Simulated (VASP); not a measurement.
Input of a VASP 6.6.1 run:

File POSCAR:

```
WSe2
1.0
    3.3179375931      0.0000000000      0.0000000000
   -1.6589687966      2.8734182438      0.0000000000
    0.0000000000      0.0000000000     16.6581424200
W Se
1 2
Direct
    0.0134546155      0.0269092310      0.0000000000
    0.3176725432      0.6353450865      0.0997865200
    0.3176725432      0.6353450865      0.9002134800
```

INCAR.step1

```
PREC = Accurate
ENCUT = 520
ISMEAR = 0
SIGMA = 0.05
LREAL = F
LASPH = T
NELM = 100
NBANDS = 20
GGA = PE
ALGO = Normal
EDIFF = 1E-4
LWAVE = T
LCHARG = F
```

Contents of INCAR.step2:

```
PREC = Accurate
ENCUT = 520
EDIFF = 1E-7
ISMEAR = 0
SIGMA = 0.05
LREAL = F
LASPH = T
NELM = 100
ALGO = Normal
ISIF = 2
LWAVE = F
LCHARG = F
METAGGA = R2SCAN
LMIXTAU = T
NBANDS = 20
ISTART = 1
```

KPOINTS

```
regular mesh
0
Gamma
  12 12 2
```

Potentials or basis: VASP PAW PBE potentials, release 64 (W_sv, Se).

Launch:

```bash
$ cat potpaw_PBE.64/W_sv/POTCAR potpaw_PBE.64/Se/POTCAR > POTCAR
$ cp INCAR.step1 INCAR
$ mpirun -np 1 vasp_std > vasp.out
$ cp INCAR.step2 INCAR
$ mpirun -np 1 vasp_std > vasp.out
```

(1) Predict the band gap on the k mesh.

(2) What does it give for the largest force?

Results:

(1) 1.60 eV.

(2) 3.249 eV/Å.

Caveat: the cell differs from its parent crystal (atoms displaced along a vibrational mode); there is no dipole correction, which matters where the two faces differ; the PAW data sets were made with another functional, which shifts forces and pressure a little; spin-orbit coupling is left out, which moves the levels of the heavy elements.

Timing: the r2SCAN single point behind this (3 atoms in its input) took 12 min (wall time) on one MPI rank of Intel Xeon 6975P-C (Granite Rapids). The host was shared with other jobs.
